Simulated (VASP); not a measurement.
# Ge (Fd-3m) in VASP: single point with PBEsol

Aim: the single point of Ge with PBEsol.

Everything below comes from runs of VASP 6.6.1. Logs are shortened: lines on timing, memory, paths and dates and some standing lists are left out, and cuts for length are marked.

## Step 1: The cell of the first run

The structure is cubic, space group Fd-3m (No. 227). The conventional cell has a = 5.676 Å, b = 5.676 Å, c = 5.676 Å, α = 90.00°, β = 90.00°, γ = 90.00°. Within 3.2 Å of Ge (site symmetry -43m) lie 4 Ge at 2.46 Å.

## Step 2: Single point, PBEsol

INCAR

```
SYSTEM = Ge
ALGO = Normal
EDIFF = 1E-6
ENCUT = 500
GGA = PS
GGA_COMPAT = .False.
ISIF = 2
ISMEAR = 0
LASPH = .True.
LCHARG = .False.
LREAL = .False.
LWAVE = .False.
NBANDS = 21
NELM = 120
PREC = Accurate
SIGMA = 0.1
```

KPOINTS

```
k-points
0
Gamma
  12 12 12
  0 0 0
```

POSCAR

```
Ge
1.0
    0.0000000000      2.8378882774      2.8378882774
    2.8378882774      0.0000000000      2.8378882774
    2.8378882774      2.8378882774      0.0000000000
Ge
2
Direct
    0.0000000000      0.0000000000      0.0000000000
    0.2500000000      0.2500000000      0.2500000000
```

Potentials or basis: VASP PAW PBE potentials, release 64 (Ge_d).

Started as:

```console
$ cat potpaw_PBE.64/Ge_d/POTCAR > POTCAR
$ mpirun -np 1 vasp_std > vasp.out
```

OUTCAR:

```text
SYSTEM = Ge
   EDIFF = 1E-6
   ENCUT = 500
   GGA = PS
   ISIF = 2
   ISMEAR = 0
   LASPH = .True.
   LREAL = .False.
   NELM = 120
   PREC = Accurate

 ion  position               nearest neighbor table
   1  0.000  0.000  0.000-   2 2.46   2 2.46   2 2.46   2 2.46
   2  0.250  0.250  0.250-   1 2.46   1 2.46   1 2.46   1 2.46

  LATTYP: Found a face centered cubic cell.
 ALAT       =     5.6757765548

  Lattice vectors:

 A1 = (   0.0000000000,   2.8378882774,   2.8378882774)
 A2 = (   2.8378882774,   0.0000000000,   2.8378882774)
 A3 = (   2.8378882774,   2.8378882774,   0.0000000000)

Analysis of symmetry for initial positions (statically):
=====================================================================
 Subroutine PRICEL returns:
 Original cell was already a primitive cell.

 Routine SETGRP: Setting up the symmetry group for a
 face centered cubic supercell.

 Subroutine GETGRP returns: Found 48 space group operations
 (whereof 24 operations were pure point group operations)
 out of a pool of 48 trial point group operations.

The static configuration has the point symmetry T_d .
 The point group associated with its full space group is O_h .

Analysis of symmetry for dynamics (positions and initial velocities):
=====================================================================
 Subroutine PRICEL returns:
 Original cell was already a primitive cell.

 Routine SETGRP: Setting up the symmetry group for a
 face centered cubic supercell.

 Subroutine GETGRP returns: Found 48 space group operations
 (whereof 24 operations were pure point group operations)
 out of a pool of 48 trial point group operations.

The dynamic configuration has the point symmetry T_d .
 The point group associated with its full space group is O_h .

 Subroutine INISYM returns: Found 48 space group operations
 (whereof 24 operations are pure point group operations),
 and found     1 'primitive' translations

----------------------------------------------------------------------------------------

                                     Primitive cell

  volume of cell :      45.7105

  direct lattice vectors                    reciprocal lattice vectors
     0.000000000  2.837888277  2.837888277    -0.176187345  0.176187345  0.176187345
     2.837888277  0.000000000  2.837888277     0.176187345 -0.176187345  0.176187345
     2.837888277  2.837888277  0.000000000     0.176187345  0.176187345 -0.176187345

  length of vectors
     4.013380090  4.013380090  4.013380090     0.305165433  0.305165433  0.305165433

  position of ions in fractional coordinates (direct lattice)
[... 79 lines left out ...]
   EDIFF  = 0.1E-05   stopping-criterion for ELM
   LREAL  =      F    real-space projection
   EDIFFG = 0.1E-04   stopping-criterion for IOM
   NSW    =      0    number of steps for IOM
   IBRION =     -1    ionic relax: 0-MD 1-quasi-New 2-CG
   NFREE  =      0    steps in history (QN), initial steepest desc. (CG)
   ISIF   =      2    stress and relaxation
   ISYM   =      2    0-nonsym 1-usesym 2-fastsym
   POTIM  = 0.5000    time-step for ionic-motion
   TEBEG  =    0.0;   TEEND  =   0.0 temperature during run
   PSTRESS=    0.0 pullay stress
   NELECT =      28.0000    total number of electrons
   NUPDOWN=      -1.0000    fix difference up-down
   EMIN   =  10.00;   EMAX   =-10.00  energy-range for DOS
   EFERMI =   0.00;   METHOD = LEGACY
   ISMEAR =     0;   SIGMA  =   0.10  broadening in eV -4-tet -1-fermi 0-gaus
   EFERMI_NEDOS =   21; number of points for ismear=-14 and -15
   IALGO  =     38    algorithm
   IMIX   =      4    mixing-type and parameters
     AMIX     =   0.40;   BMIX     =  1.00
     AMIX_MAG =   1.60;   BMIX_MAG =  1.00
  volume/ion in A,a.u.               =      22.86       154.23
  Fermi-wavevector in a.u.,A,eV,Ry     =   1.390344  2.627369 26.300823  1.933056
  Thomas-Fermi vector in A             =   2.514288
   LORBIT       =      0    0 simple, 1 ext, 2 COOP (PROOUT), +10 PAW based schemes
   GGA     = PS    functional components
   LHFCALC =     F    Hartree Fock is set to
   AEXX    =    0.0000 exact exchange contribution
   IVDW    =     0    specifies the selected vdW correction
   LEPSILON=     F    determine dielectric tensor
   LRPA    =     F    only Hartree local field effects (RPA)
 non-spin polarized calculation
 Gauss-broadening in eV      SIGMA  =   0.10
  energy-cutoff  :      500.00
  volume of cell :       45.71
 maximum number of plane-waves:      1211
 NGX is ok and might be reduce to    30

 number of electron      28.0000014 magnetization

 Free energy of the ion-electron system (eV)
  ---------------------------------------------------
  ext. energy  EPLUGINS =         0.00000000
  ---------------------------------------------------
  free energy    TOTEN  =        -9.87352200 eV

  energy without entropy =       -9.87327023  energy(sigma->0) =       -9.87339612

 E-fermi :   4.7778     XC(G=0): -10.0838

 val. band max:        4.7690525110   @ k =   0.0000   0.0000   0.0000
 cond. band min:       4.8628663554   @ k =   0.5000   0.0000   0.0000
 fundamental gap:      0.0938138444
 Fermi energy:         4.7777955995

 k-point     1 :       0.0000    0.0000    0.0000
  band No.  band energies     occupation
      1     -19.9800      2.00000
      2     -19.9800      2.00000
      3     -19.9800      2.00000
      4     -19.9441      2.00000
      5     -19.9441      2.00000
      6     -19.7371      2.00000
[... 565 lines left out ...]
     20      14.3691      0.00000
     21      14.9439      0.00000

 [... further k-points ...]

------------------------ aborting loop because EDIFF is reached ----------------------------------------

  FORCE on cell =-STRESS in cart. coord.  units (eV):
  Direction    XX          YY          ZZ          XY          YZ          ZX
  --------------------------------------------------------------------------------------
  -------------------------------------------------------------------------------------
  Total       -0.1381425     -0.1381425     -0.1381425      0.0000000      0.0000000      0.0000000
  in kB       -4.8419685     -4.8419685     -4.8419685      0.0000000      0.0000000      0.0000000
  external PRESSURE =      -4.8419685 kB  Pullay stress =       0.0000000 kB

 VOLUME and BASIS-vectors are now :
 -----------------------------------------------------------------------------
  energy-cutoff  :      500.00
  volume of cell :       45.71
      direct lattice vectors                 reciprocal lattice vectors
     0.000000000  2.837888277  2.837888277    -0.176187345  0.176187345  0.176187345
     2.837888277  0.000000000  2.837888277     0.176187345 -0.176187345  0.176187345
     2.837888277  2.837888277  0.000000000     0.176187345  0.176187345 -0.176187345

 POSITION                                       TOTAL-FORCE (eV/Angst)
 -----------------------------------------------------------------------------------
      0.00000      0.00000      0.00000         0.000000      0.000000      0.000000
      1.41894      1.41894      1.41894        -0.000000     -0.000000     -0.000000
 -----------------------------------------------------------------------------------
    total drift:                                0.000000     -0.000000      0.000000

  FREE ENERGIE OF THE ION-ELECTRON SYSTEM (eV)
  ---------------------------------------------------
  free  energy   TOTEN  =        -9.8735220032 eV

  energy  without entropy=       -9.8732702294  energy(sigma->0) =       -9.87339612
```

OSZICAR:

```text
N       E                     dE             d eps       ncg     rms          rms(c)
DAV:   1     0.185022203935E+03    0.18502E+03   -0.14200E+04  3382   0.353E+03
DAV:   2     0.170420983808E+02   -0.16798E+03   -0.16287E+03  3029   0.607E+02
DAV:   3    -0.914917342756E+01   -0.26191E+02   -0.26041E+02  3524   0.141E+02
DAV:   4    -0.100071520097E+02   -0.85798E+00   -0.85759E+00  3364   0.297E+01
DAV:   5    -0.100214698091E+02   -0.14318E-01   -0.14318E-01  3464   0.426E+00    0.321E+00
DAV:   6    -0.992071035271E+01    0.10076E+00   -0.34599E-02  4059   0.225E+00    0.183E+00
DAV:   7    -0.987243072643E+01    0.48280E-01   -0.57821E-02  3302   0.243E+00    0.158E-01
DAV:   8    -0.987343587956E+01   -0.10052E-02   -0.69650E-03  3438   0.119E+00    0.463E-02
DAV:   9    -0.987350205605E+01   -0.66176E-04   -0.30678E-04  3889   0.291E-01    0.135E-02
DAV:  10    -0.987352133476E+01   -0.19279E-04   -0.26937E-05  3349   0.452E-02    0.524E-03
DAV:  11    -0.987352200319E+01   -0.66843E-06   -0.69495E-06  4160   0.439E-02
   1 F= -.98735220E+01 E0= -.98733961E+01  d E =-.251774E-03
```

Run time: 48 s. Hardware: 1 thread of Intel Xeon 8481C, shared host; peak memory 0.2 GiB.

Results:

| Quantity | Value |
| --- | --- |
| Free energy | -9.8735 eV |
| Pressure | -0.5 GPa |
| Band gap on the k mesh | zero (filled and empty bands touch) |

Caveat: semilocal functionals underestimate gaps, and a narrow one can read as zero; the PAW data sets were made with another functional, which shifts forces and pressure a little.

The gap in the log of VASP goes by the Fermi energy; the results here count the filled bands.